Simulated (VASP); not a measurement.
A run of VASP 6.6.1 is set up as follows.

INCAR

```
SYSTEM = AlN
PREC = Accurate
ENCUT = 520
EDIFF = 1E-6
ISMEAR = 0
SIGMA = 0.02
LREAL = .False.
LASPH = .True.
NELM = 120
ALGO = Normal
ISIF = 2
LWAVE = .False.
LCHARG = .False.
LDIPOL = .True.
IDIPOL = 3
DIPOL = 0.5 0.5 0.500
GGA = CA
NBANDS = 11
GGA_COMPAT = .False.
NELMDL = -8
```

Contents of KPOINTS:

```
regular mesh
0
Gamma
  9 9 1
  0 0 0
```

File POSCAR:

```
AlN
1.0
    2.9970000000      0.0000000000      0.0000000000
   -1.4985000000      2.5954781351      0.0000000000
    0.0000000000      0.0000000000     28.0000000000
Al N
1 1
Direct
    0.3333333333      0.6666666667      0.5127500000
    0.6666666667      0.3333333333      0.4872500000
```

Potentials or basis: VASP PAW LDA potentials, release 64 (Al, N).

Run with:

```sh
$ cat potpaw_LDA.64/Al/POTCAR potpaw_LDA.64/N/POTCAR > POTCAR
$ mpirun -np 1 vasp_std > vasp.out
```

**Question.** What does it give for the band gap on the k mesh?

**Answer.** 0.50 eV.

**Question.** Predict the largest force.

**Answer.** 4.449 eV/Å.

Forces on the atoms (eV/Å):
```
Al   0.000  0.000 -4.449
N    0.000  0.000  4.449
```

Caveat: semilocal functionals underestimate gaps, and a narrow one can read as zero.

Run time: the LDA single point behind this (2 atoms in its input) needed 28 s (wall time) on one MPI rank of Intel Xeon 8481C. The host was shared with other jobs.
